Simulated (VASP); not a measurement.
Al4BSbP2: single point with PBE

The system is Al4BSbP2.

```
Al B Sb P
1.0
     3.90303    0.00000    0.00000
     0.00000    3.90303    0.00000
     0.00000    0.00000    9.19904
Al B Sb P
4 1 1 2
Direct
  0.50000 0.00000 0.14335
  0.00000 0.50000 0.14335
  0.00000 0.50000 0.85665
  0.50000 0.00000 0.85665
  0.00000 0.00000 0.00000
  0.00000 0.00000 0.50000
  0.50000 0.50000 0.70071
  0.50000 0.50000 0.29929
```

The cell was generated, and may not be a known phase.

```json
{
  "Program": "VASP 6.6.1",
  "Task": "single point",
  "Functional": "PBE",
  "Potentials or basis": "VASP PAW PBE potentials, release 64 (Al, B, Sb, P)",
  "Cutoff": "500 eV",
  "k mesh": "4 × 4 × 2",
  "Occupations": "gaussian, width 0.2 eV",
  "Spin": "no spin polarisation",
  "Dipole correction": "no",
  "Further INCAR settings": "ALGO = Normal; EDIFF = 1e-06; NBANDS = 25"
}
```

| Quantity | Value |
| --- | --- |
| Pressure | -0.1 GPa |
| Largest force | 0.049 eV/Å |
| Band gap on the k mesh | zero (bands 15 and 16 overlap by 2.69 eV) |

Forces in eV/Å, atoms in the order of the input:
```
Al   0.000  0.000  0.003
Al   0.000  0.000  0.003
Al   0.000  0.000 -0.003
Al   0.000  0.000 -0.003
B    0.000  0.000  0.000
Sb   0.000  0.000  0.000
P    0.000  0.000 -0.049
P    0.000  0.000  0.049
```

Stress tensor (GPa, compression positive):
```
-0.13  0.00  0.00
 0.00 -0.13  0.00
 0.00  0.00  0.05
```

Levels at points of the mesh, in eV from the Fermi level:
| k point | band 12 | band 13 | band 14 | band 15 | band 16 | band 17 | band 18 | band 19 |
| --- | --- | --- | --- | --- | --- | --- | --- | --- |
| (0.00, 0.00, 0.00) | -1.92 | -1.92 | -1.38 | -0.88 | 0.64 | 0.85 | 1.45 | 1.45 |
| (0.50, 0.00, 0.00) | -2.53 | -2.46 | 0.43 | 0.55 | 0.67 | 1.12 | 1.22 | 1.47 |
| (0.50, 0.50, 0.00) | -4.74 | -2.90 | -0.98 | -0.98 | -0.81 | -0.23 | 0.53 | 0.99 |
| (0.00, 0.00, 0.50) | -1.51 | -1.46 | -1.37 | -1.00 | 0.55 | 0.65 | 0.84 | 0.84 |
| (0.50, 0.00, 0.50) | -2.08 | -2.04 | -0.74 | -0.09 | 0.82 | 1.12 | 1.51 | 2.44 |
| (0.50, 0.50, 0.50) | -4.08 | -3.95 | -2.08 | -2.08 | -1.89 | 0.86 | 2.80 | 2.80 |

Run time: 34 s on 1 thread of Intel Xeon 8481C (shared host), peak memory 0.24 GiB.

Caveat: the k points lie up to 0.40 Å⁻¹ apart, too coarse for converged energies and pressures of a metal; spin-orbit coupling is left out, which moves the levels of the heavy elements.
